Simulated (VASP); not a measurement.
**CoPdO2: single point with PBE**

The system is CoPdO2.

```
Co Pd O
1.0
    -1.43106    2.47866    0.00000
    -4.29317   -2.47866    0.00000
     1.43106    0.82622    5.94557
Co Pd O
2 2 4
Direct
  0.50000 0.00000 0.50000
  0.00000 0.50000 0.50000
  0.50000 0.50000 0.00000
  0.00000 0.00000 0.00000
  0.50000 0.61284 0.33852
  0.00000 0.11284 0.33852
  0.50000 0.38716 0.66148
  0.00000 0.88716 0.66148
```

```yaml
Program: VASP 6.6.1
Task: single point
Functional: PBE
Potentials_or_basis: VASP PAW PBE potentials, release 64 (Co, Pd, O)
Cutoff: 520 eV
k_mesh: 12 × 8 × 6
Occupations: gaussian, width 0.15 eV
Spin: no spin polarisation
```

```json
{
 "Pressure": "0.1 GPa",
 "Largest force": "0.044 eV/Å",
 "Band gap on the k mesh": "zero (bands 31 and 32 overlap by 1.41 eV)"
}
```

Forces on the atoms (eV/Å):
```
Co   0.000  0.000  0.000
Co   0.000  0.000  0.000
Pd   0.000  0.000  0.000
Pd   0.000  0.000  0.000
O    0.000  0.000 -0.044
O    0.000  0.000 -0.044
O    0.000  0.000  0.044
O    0.000  0.000  0.044
```

Stress tensor (GPa, compression positive):
```
0.15 0.13 0.00
0.13 0.00 0.00
0.00 0.00 0.15
```

Levels at points of the mesh, in eV from the Fermi level:
```
           k point  band 28  band 29  band 30  band 31  band 32  band 33  band 34  band 35
(0.00, 0.00, 0.00)    -1.04    -0.98    -0.85    -0.40     0.10     1.91     1.97     2.03
(0.50, 0.00, 0.00)    -0.96    -0.54    -0.54     0.41     0.41     1.22     1.22     1.26
(0.00, 0.50, 0.00)    -1.10    -0.91    -0.91    -0.60    -0.60     0.75     0.75     1.82
(0.50, 0.50, 0.00)    -0.79    -0.40    -0.40     0.72     0.72     1.24     1.24     1.62
(0.00, 0.00, 0.50)    -0.80    -0.79    -0.53    -0.40     0.73     1.24     1.62     1.74
(0.50, 0.00, 0.50)    -1.01    -0.93    -0.93     0.46     0.46     1.29     1.29     1.56
(0.00, 0.50, 0.50)    -1.28    -0.66    -0.66    -0.56    -0.56     1.08     1.08     1.53
(0.50, 0.50, 0.50)    -0.86    -0.40    -0.40     0.10     0.10     1.91     1.91     1.97
```

It took 15 min on 1 thread of Intel Xeon 8259CL, with other jobs on the host, peak memory 0.61 GiB.

Caveat: the run has no spin polarisation; semilocal functionals often make such compounds metallic where correlation or magnetic order opens a gap, which also shifts bond lengths. Spin polarisation is off, so any magnetic state and its effect on volume and gap are missing.
